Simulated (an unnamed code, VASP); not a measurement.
**One calculation of Sn, two programs**

The input INCAR:

```
SYSTEM = Sn
ALGO     = Normal         ! electronic algorithm
EDIFF    = 1E-6           ! SCF threshold, eV
EDIFFG   = -0.05          ! ionic threshold
ENCUT    = 600            ! plane-wave cutoff, eV
GGA      = PE             ! functional
IBRION   = 2              ! ionic algorithm
ISIF     = 3              ! what is computed and relaxed
ISMEAR   = 0              ! smearing method
IVDW     = 12             ! dispersion correction
LASPH    = .TRUE.         ! aspherical terms in the spheres
LCHARG   = .FALSE.        ! write CHGCAR
LREAL    = .FALSE.        ! projectors in reciprocal space
LWAVE    = .FALSE.        ! write WAVECAR
NELM     = 80             ! most SCF steps
NSW      = 80             ! ionic steps
PREC     = Accurate       ! precision mode
SIGMA    = 0.1            ! smearing width, eV
```

The input KPOINTS:

```
k-points
0
G
  6 6 4
  0 0 0
```

File POSCAR:

```
Sn
1.0
    3.6323590069      0.0000000000      0.0000000000
   -1.8161795034      3.1457151756      0.0000000000
    0.0000000000      0.0000000000      5.2574241440
Sn
2
Direct
    0.3333333333      0.6666666667      0.0000000000
    0.6666666667      0.3333333333      0.0000000000
```

Input for the unnamed code:

```yaml
crystal:
  lattice:
    - [3.6323590069, 0.0, 0.0]
    - [-1.8161795034, 3.1457151756, 0.0]
    - [0.0, 0.0, 5.257424144]
  atoms:
    - { symbol: Sn, position: [0.3333333333, 0.6666666667, 0.0] }
    - { symbol: Sn, position: [0.6666666667, 0.3333333333, 0.0] }
basis:
  ecutwfc: 420
kpoints:
  mp_grid: { grid: [6, 6, 4] }
hamiltonian:
  xc: pbe
  dispersion: d3bj
scf:
  occupations: { method: gaussian, width: 0.1 }
output:
  forces: true
  stress: true
  eigenvalues: true
relax:
  adjacent_minimum: "off"
  f_tol: 0.05
  max_steps: 60
  cell: { stress_tol: 0.5 }
```

Alike in both runs: task relaxation of cell and atoms; functional PBE; dispersion D3(BJ); k mesh 6 × 6 × 4; occupations gaussian, width 0.1 eV; no spin polarisation.

```csv
,VASP,unnamed code
version,VASP 6.6.1,unnamed code
potentials or method,"VASP PAW PBE potentials, release 64 (Sn_d), cutoff 600 eV","scalar-relativistic, plane waves, PAW"
valence electrons in the cell,28,28
```

```tsv
	VASP	unnamed code	unnamed code less VASP
gap on the k mesh at the Fermi level, each at its own relaxed structure (eV)	none	none	-
relaxed volume (Å³/atom)	34.81	34.97	+0.151
relaxed length of the cell vector where the two differ most in proportion (Å)	5.270	5.283	+0.0137
```

A gap of «none» marks a metal or a gap that the smearing closes.

Noted on VASP's run: the volume moved by over 15 %.

Time and hardware:

|  | unnamed code | VASP |
| --- | --- | --- |
| wall time | 33 s | not given |
| run on | 1 thread | 1 core |
| processor | Arm Neoverse V2 | AMD EPYC 7R13 |
| launch command | `dft run input.yaml --threads 1 --pin off --max-ram 2560MiB --backend cpu --events-out ev --progress --plain --runs-dir out` | `mpirun -np 1 vasp_std > vasp.out` |

Each time is that of a single run on a host shared with other jobs, which can slow it. The unnamed code's time covers its whole relaxation, of 24 steps. The unnamed code was a development build. These times show the scale of the cost.
